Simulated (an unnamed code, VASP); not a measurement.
# Zn3BiO in VASP and in the unnamed code

INCAR

```
PREC = Accurate ; ENCUT = 910
EDIFF = 1E-7 ; ISMEAR = 0
SIGMA = 0.1 ; LREAL = False
LASPH = True ; NELM = 120
ALGO = Normal ; ISIF = 3
LWAVE = False ; LCHARG = False
GGA = PE ; IBRION = 2
NSW = 90 ; EDIFFG = -0.04
GGA_COMPAT = False ; NELMIN = 4
```

Contents of KPOINTS:

```
regular mesh
0
Gamma
  4 4 4
```

Contents of POSCAR:

```
Zn3BiO
1.0
    4.3065844300      0.0000000000      0.0000000000
    0.0000000000      4.3065844300      0.0000000000
    0.0000000000      0.0000000000      4.4895174900
Zn Bi O
3 1 1
Direct
    0.5000000000      0.0000000000      0.5000000000
    0.0000000000      0.5000000000      0.5000000000
    0.5000000000      0.5000000000      0.0000000000
    0.0000000000      0.0000000000      0.5000000000
    0.0000000000      0.0000000000      0.0000000000
```

Input for the unnamed code:

```yaml
crystal:
  lattice:
    - [4.30658443, 0.0, 0.0]
    - [0.0, 4.30658443, 0.0]
    - [0.0, 0.0, 4.48951749]
  atoms:
    - { symbol: Zn, position: [0.5, 0.0, 0.5] }
    - { symbol: Zn, position: [0.0, 0.5, 0.5] }
    - { symbol: Zn, position: [0.5, 0.5, 0.0] }
    - { symbol: Bi, position: [0.0, 0.0, 0.5] }
    - { symbol: O, position: [0.0, 0.0, 0.0] }
basis:
  ecutwfc: 420
kpoints:
  mp_grid: { grid: [4, 4, 4] }
hamiltonian:
  xc: pbe
scf:
  occupations: { method: gaussian, width: 0.1 }
  lower_state_search: "off"
output:
  forces: true
  stress: true
  eigenvalues: true
relax:
  adjacent_minimum: "off"
  f_tol: 0.04
  max_steps: 70
  cell: { stress_tol: 0.4 }
```

Alike in both runs: task relaxation of cell and atoms; functional PBE; k mesh 4 × 4 × 4; occupations gaussian, width 0.1 eV; no spin polarisation.

|  | VASP | unnamed code |
| --- | --- | --- |
| version | VASP 6.6.1 | unnamed code |
| potentials or method | VASP PAW PBE potentials, release 64 (Zn, Bi_d, O_h), cutoff 910 eV | scalar-relativistic, plane waves, PAW |
| valence electrons in the cell | 57 | 57 |

The unnamed code gave:

* gap on the k mesh at the Fermi level, each at its own relaxed structure (eV): none
* relaxed volume (Å³/atom): 26.78
* relaxed cell length with the largest relative difference (Å): 5.537

**Question.** Which values does VASP return?

**Answer.** gap on the k mesh at the Fermi level, each at its own relaxed structure (eV): none; relaxed volume (Å³/atom): 24.37; relaxed cell length with the largest relative difference (Å): 5.287.

A gap of «none» marks a metal or a gap that the smearing closes. One of these differences is far larger than is usual between the two programs; its cause wasn't traced.

The k mesh is coarse, so the values compare programs but aren't converged. Neither program's run includes spin-orbit coupling. Noted on VASP's run: the cutoff is short for stress, so the pressure is rough; the volume moved by over 15 %.

Cost of the runs:

|  | VASP | unnamed code |
| --- | --- | --- |
| wall time | not given | 153 s |
| run on | 1 core | 1 thread |
| processor | Intel Xeon Platinum 8559C (Emerald Rapids) | Intel Xeon at 2.5 GHz (Skylake/Cascade Lake) |
| launch command | `mpirun -np 1 vasp_std > vasp.out` | `dft run input.yaml --threads 1 --pin off --max-ram 2560MiB --backend cpu --events-out ev --progress --plain --runs-dir out` |

Each time is that of a single run on a host shared with other jobs, which can slow it. The unnamed code's time covers its whole relaxation, of 11 steps. The unnamed code was a development build. These times show the scale of the cost.
